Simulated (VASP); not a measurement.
# Ba5Sr3Ti8O24 (P1) in VASP: further runs

The runs below take Ba5Sr3Ti8O24 through single point, with PBEsol, r2SCAN.

Program: VASP 6.6.1. These are calculated values, not measurements. Logs are shortened: lines on timing, memory, paths and dates and some standing lists are left out, and cuts for length are marked.

### 1 The cell of the first run

The typed cell holds 40 atoms: a = 7.888 Å, b = 7.888 Å, c = 7.888 Å, α = 90.00°, β = 90.00°, γ = 90.00°.

### 2 Single point, PBEsol

INCAR

```
  PREC = Accurate
  ENCUT = 520
  EDIFF = 1E-6
  ISMEAR = -1
  SIGMA = 0.05
  LREAL = Auto
  LASPH = T
  NELM = 60
  ALGO = Normal
  ISIF = 2
  LWAVE = F
  LCHARG = F
  GGA = PS
  NBANDS = 186
  ISYM = 0
```

KPOINTS

```
Automatic mesh
0
Gamma
  1 1 1
  0.25 0.25 0.25
```

POSCAR

```
Ba5Sr3Ti8O24
1.0
    7.8884481937      0.0000000000      0.0000000000
    0.0000000000      7.8884481937      0.0000000000
    0.0000000000      0.0000000000      7.8884481937
Ba Sr Ti O
5 3 8 24
Direct
    0.9989850000      0.0001390000      0.0000200000
    0.9990050000      0.5001120000      0.4999880000
    0.4990130000      0.0001030000      0.5000090000
    0.4989890000      0.5000940000      0.9999840000
    0.4990210000      0.5001030000      0.4999930000
    0.9989070000      0.0000920000      0.4999760000
    0.9989930000      0.5000290000      0.0000250000
    0.4990020000      0.0000320000      0.9999200000
    0.2476990000      0.2438720000      0.2453700000
    0.2516560000      0.2456200000      0.7475660000
    0.2439500000      0.7461410000      0.2439370000
    0.2484730000      0.7480850000      0.7461870000
    0.7497970000      0.2517830000      0.2538020000
    0.7537590000      0.2541620000      0.7560330000
    0.7460550000      0.7542280000      0.2521500000
    0.7506270000      0.7563840000      0.7543530000
    0.2471410000      0.2516580000      0.0019840000
    0.2459460000      0.2489100000      0.5023860000
    0.2493570000      0.7533950000      0.0027870000
    0.2468870000      0.7549860000      0.5032230000
    0.7485650000      0.2469420000      0.9973030000
    0.7510110000      0.2455460000      0.4969010000
    0.7506890000      0.7489390000      0.9981480000
    0.7519480000      0.7513140000      0.4977560000
    0.9994920000      0.2499360000      0.2487040000
    0.9969930000      0.2483910000      0.7502030000
    0.0011030000      0.7519690000      0.2498370000
    0.9983890000      0.7505350000      0.7512370000
    0.4994520000      0.2477450000      0.2469510000
    0.4967010000      0.2467680000      0.7522640000
    0.5014160000      0.7536420000      0.2477140000
    0.4984440000      0.7525780000      0.7530720000
    0.2492290000      0.0029350000      0.2512790000
    0.2476940000      0.0018420000      0.7531140000
    0.2476240000      0.5035410000      0.2493920000
    0.2452720000      0.5022270000      0.7547270000
    0.7505460000      0.9986920000      0.2472550000
    0.7488330000      0.9974530000      0.7487430000
    0.7527330000      0.4983130000      0.2453840000
    0.7505390000      0.4968890000      0.7508680000
```

Potentials or basis: VASP PAW PBE potentials, release 64 (Ba_sv, Sr_sv, Ti_sv, O).

Started as:

```
$ cat potpaw_PBE.64/Ba_sv/POTCAR potpaw_PBE.64/Sr_sv/POTCAR potpaw_PBE.64/Ti_sv/POTCAR potpaw_PBE.64/O/POTCAR > POTCAR
$ mpirun -np 1 vasp_std > vasp.out
```

OUTCAR:

```text
PREC = Accurate
   ENCUT = 520
   EDIFF = 1E-6
   ISMEAR = -1
   LREAL = Auto
   LASPH = T
   NELM = 60
   ISIF = 2
   GGA = PS
   ISYM = 0

 ion  position               nearest neighbor table
   1  0.999  0.000  0.000-  34 2.76  37 2.76  19 2.77  21 2.77  27 2.78  26 2.78  28 2.78  25 2.78
                            23 2.79  17 2.79  38 2.80  33 2.80  16 3.36   9 3.36  11 3.38  14 3.39
   2  0.999  0.500  0.500-  18 2.78  24 2.78  35 2.78  40 2.79  39 2.79  36 2.80  25 2.80  28 2.80
                            26 2.80  27 2.80  22 2.80  20 2.80  12 3.39  13 3.39  11 3.40  14 3.40
   3  0.499  0.000  0.500-  20 2.77  22 2.78  33 2.78  38 2.78  31 2.78  30 2.78  32 2.79  29 2.79
                            24 2.80  18 2.80  37 2.81  34 2.81  10 3.37  15 3.37  13 3.41  12 3.41
   4  0.499  0.500  1.000-  36 2.78  39 2.78  29 2.79  32 2.79  17 2.79  23 2.79  40 2.79  35 2.79
                            30 2.80  31 2.80  21 2.80  19 2.81  14 3.39  11 3.39  12 3.43  13 3.43
   5  0.499  0.500  0.500-  35 2.80  40 2.80  24 2.81  18 2.81  29 2.82  32 2.82  30 2.82  31 2.82
                            22 2.83  20 2.83  39 2.84  36 2.84  12 3.39  13 3.39  15 3.41  10 3.41
   6  0.999  0.000  0.500-  20 2.75  22 2.75  24 2.77  18 2.77  27 2.78  26 2.78  38 2.78  33 2.78
                            28 2.79  37 2.80  25 2.80  34 2.80  10 3.40  16 3.40  15 3.40  13 3.40
   7  0.999  0.500  0.000-  36 2.74  39 2.74  17 2.77  23 2.77  40 2.78  35 2.78  25 2.78  28 2.79
                            26 2.80  27 2.80  21 2.81  19 2.81  11 3.35  14 3.35   9 3.42  16 3.42
   8  0.499  0.000  1.000-  31 2.76  32 2.76  30 2.76  29 2.76  19 2.77  21 2.77  34 2.78  37 2.78
                            38 2.79  33 2.80  23 2.80  17 2.81   9 3.37  16 3.37  15 3.39  10 3.39
   9  0.248  0.244  0.245-  33 1.90  17 1.92  25 1.96  29 1.99  18 2.03  35 2.05   1 3.36   8 3.37
[... 37 lines left out ...]
  39  0.753  0.498  0.245-  13 1.95  15 2.02   7 2.74   4 2.78   2 2.79   5 2.84
  40  0.751  0.497  0.751-  14 1.92  16 2.05   7 2.78   2 2.79   4 2.79   5 2.80

IMPORTANT INFORMATION: All symmetrisations will be switched off!
NOSYMM: (Re-)initialisation of all symmetry stuff for point group C_1.

----------------------------------------------------------------------------------------

                                     Primitive cell

  volume of cell :     490.8793

  direct lattice vectors                    reciprocal lattice vectors
     7.888448194  0.000000000  0.000000000     0.126767645  0.000000000  0.000000000
     0.000000000  7.888448194  0.000000000     0.000000000  0.126767645  0.000000000
     0.000000000  0.000000000  7.888448194     0.000000000  0.000000000  0.126767645

  length of vectors
     7.888448194  7.888448194  7.888448194     0.126767645  0.126767645  0.126767645

  position of ions in fractional coordinates (direct lattice)
     0.998985000  0.000139000  0.000020000
     0.999005000  0.500112000  0.499988000
     0.499013000  0.000103000  0.500009000
     0.498989000  0.500094000  0.999984000
[... 145 lines left out ...]
   ISMEAR =    -1;   SIGMA  =   0.05  broadening in eV -4-tet -1-fermi 0-gaus
   EFERMI_NEDOS =   21; number of points for ismear=-14 and -15
   IALGO  =     38    algorithm
   IMIX   =      4    mixing-type and parameters
     AMIX     =   0.40;   BMIX     =  1.00
     AMIX_MAG =   1.60;   BMIX_MAG =  1.00
  volume/ion in A,a.u.               =      12.27        82.82
  Fermi-wavevector in a.u.,A,eV,Ry     =   1.419493  2.682453 27.415199  2.014960
  Thomas-Fermi vector in A             =   2.540508
   LORBIT       =      0    0 simple, 1 ext, 2 COOP (PROOUT), +10 PAW based schemes
   GGA     = PS    functional components
   LHFCALC =     F    Hartree Fock is set to
   AEXX    =    0.0000 exact exchange contribution
   IVDW    =     0    specifies the selected vdW correction
   LEPSILON=     F    determine dielectric tensor
   LRPA    =     F    only Hartree local field effects (RPA)
 non-spin polarized calculation
  energy-cutoff  :      520.00
  volume of cell :      490.88
 maximum number of plane-waves:     13202
 NGX is ok and might be reduce to    60

 number of electron     320.0000025 magnetization

 Free energy of the ion-electron system (eV)
  ---------------------------------------------------
  ext. energy  EPLUGINS =         0.00000000
  ---------------------------------------------------
  free energy    TOTEN  =      -335.85832035 eV

  energy without entropy =     -335.85832035  energy(sigma->0) =     -335.85832035

 E-fermi :   5.0333     XC(G=0): -11.6106

 val. band max:        3.7460899107   @ k =   0.2500   0.2500   0.2500
 cond. band min:       6.3175513271   @ k =   0.2500  -0.2500   0.2500
 fundamental gap:      2.5714614164
 Fermi energy:         5.0333427192

 k-point     1 :       0.2500    0.2500    0.2500
  band No.  band energies     occupation
      1     -52.2422      2.00000
      2     -52.2401      2.00000
      3     -52.2395      2.00000
      4     -52.2388      2.00000
      5     -52.2382      2.00000
      6     -52.2370      2.00000
[... 689 lines left out ...]
    171       7.4807      0.00000
    172       7.4843      0.00000
 [bands above 172 left out]

------------------------ aborting loop because EDIFF is reached ----------------------------------------

  FORCE on cell =-STRESS in cart. coord.  units (eV):
  Direction    XX          YY          ZZ          XY          YZ          ZX
  --------------------------------------------------------------------------------------
  -------------------------------------------------------------------------------------
  Total        4.4611633      5.0190768      5.0770925     -0.0282637      0.1804369     -0.1326661
  in kB       14.5607575     16.3817273     16.5710844     -0.0922495      0.5889265     -0.4330080
  external PRESSURE =      15.8378564 kB  Pullay stress =       0.0000000 kB

 VOLUME and BASIS-vectors are now :
 -----------------------------------------------------------------------------
  energy-cutoff  :      520.00
  volume of cell :      490.88
      direct lattice vectors                 reciprocal lattice vectors
     7.888448194  0.000000000  0.000000000     0.126767645  0.000000000  0.000000000
     0.000000000  7.888448194  0.000000000     0.000000000  0.126767645  0.000000000
     0.000000000  0.000000000  7.888448194     0.000000000  0.000000000  0.126767645

 POSITION                                       TOTAL-FORCE (eV/Angst)
 -----------------------------------------------------------------------------------
      7.88044      0.00110      0.00016         0.001703     -0.000564     -0.002118
      7.88060      3.94511      3.94413         0.001753      0.000288     -0.000070
      3.93644      0.00081      3.94430         0.002559      0.000099     -0.001475
      3.93625      3.94497      7.88832         0.002961      0.001516      0.000338
      3.93650      3.94504      3.94417         0.001771      0.000283     -0.000505
      7.87983      0.00073      3.94403         0.001858     -0.000602     -0.001094
[... 32 lines left out ...]
      5.93790      3.93092      1.93570         0.032090      0.014332     -0.009835
      5.92059      3.91968      5.92318         0.044367      0.045945      0.048216
 -----------------------------------------------------------------------------------
    total drift:                                0.026113     -0.008296      0.003124

  FREE ENERGIE OF THE ION-ELECTRON SYSTEM (eV)
  ---------------------------------------------------
  free  energy   TOTEN  =      -335.8583203488 eV

  energy  without entropy=     -335.8583203487  energy(sigma->0) =     -335.85832035
```

OSZICAR:

```text
N       E                     dE             d eps       ncg     rms          rms(c)
DAV:   1     0.448934046481E+04    0.44893E+04   -0.15776E+05  1488   0.189E+03
DAV:   2     0.544699186147E+03   -0.39446E+04   -0.37600E+04  1520   0.562E+02
DAV:   3    -0.340613522159E+03   -0.88531E+03   -0.85580E+03  1872   0.236E+02
[... 10 lines left out ...]
DAV:  14    -0.335858356701E+03   -0.68847E-04   -0.20027E-03  2064   0.170E-01    0.107E-01
DAV:  15    -0.335858405297E+03   -0.48596E-04   -0.10589E-03  2264   0.119E-01    0.884E-02
DAV:  16    -0.335858319468E+03    0.85828E-04   -0.52355E-04  2064   0.892E-02    0.169E-02
DAV:  17    -0.335858321032E+03   -0.15636E-05   -0.40491E-05  2048   0.217E-02    0.113E-02
DAV:  18    -0.335858320964E+03    0.68161E-07   -0.13252E-05  1776   0.174E-02    0.912E-03
DAV:  19    -0.335858320349E+03    0.61495E-06   -0.32898E-06  1144   0.723E-03
   1 F= -.33585832E+03 E0= -.33585832E+03  d E =-.555237E-10
```

Run time: 10 min. Hardware: 1 thread of Intel Xeon 6975P-C (Granite Rapids), shared host; peak memory 0.64 GiB.

Results:

```
Free energy            : -335.8583 eV
Pressure               : 1.6 GPa
Largest force          : 0.115 eV/Å
Band gap on the k mesh : 2.57 eV
```

Forces in eV/Å, atoms in the order of the input:
```
Ba   0.002 -0.001 -0.002
Ba   0.002  0.000  0.000
Ba   0.003  0.000 -0.001
Ba   0.003  0.002  0.000
Ba   0.002  0.000 -0.001
Sr   0.002 -0.001 -0.001
Sr   0.000  0.001 -0.002
Sr   0.001  0.001  0.000
Ti   0.019  0.059  0.047
Ti  -0.034  0.021  0.029
Ti   0.055  0.072  0.070
Ti  -0.002  0.035  0.077
Ti   0.007 -0.031 -0.078
Ti  -0.047 -0.070 -0.061
Ti   0.033 -0.017 -0.023
Ti  -0.019 -0.066 -0.035
O   -0.009 -0.016 -0.024
O   -0.033 -0.037 -0.029
O   -0.010 -0.020 -0.045
O   -0.050 -0.009 -0.034
O    0.010  0.021  0.046
O    0.054  0.005  0.028
O    0.012  0.012  0.022
O    0.037  0.041  0.029
O   -0.017 -0.004 -0.002
O    0.027  0.015  0.010
O   -0.033 -0.011 -0.009
O    0.010  0.007  0.003
O   -0.014 -0.028 -0.025
O    0.021 -0.002  0.049
O   -0.021  0.006 -0.048
O    0.011  0.027  0.027
O   -0.035 -0.038 -0.033
O   -0.004 -0.019 -0.017
O   -0.052 -0.050 -0.052
O   -0.031 -0.019  0.004
O   -0.003  0.015  0.014
O    0.026  0.038  0.030
O    0.032  0.014 -0.010
O    0.044  0.046  0.048
```

Stress tensor (GPa, compression positive):
```
 1.46 -0.01 -0.04
-0.01  1.64  0.06
-0.04  0.06  1.66
```

Levels at points of the mesh, in eV from the valence-band top:
```
           k point  band 156  band 157  band 158  band 159  band 160  band 161  band 162  band 163  band 164  band 165
(0.25, 0.25, 0.25)     -0.21     -0.11     -0.09     -0.09      0.00      2.57      2.65      2.66      2.72      2.74
```

Caveat: the PAW data sets were made with another functional, which shifts forces and pressure a little; spin-orbit coupling is left out, which moves the levels of the heavy elements; a shifted mesh leaves out Γ, where band edges can lie. A k mesh can miss the band edges.

[end of part 1 of 2]
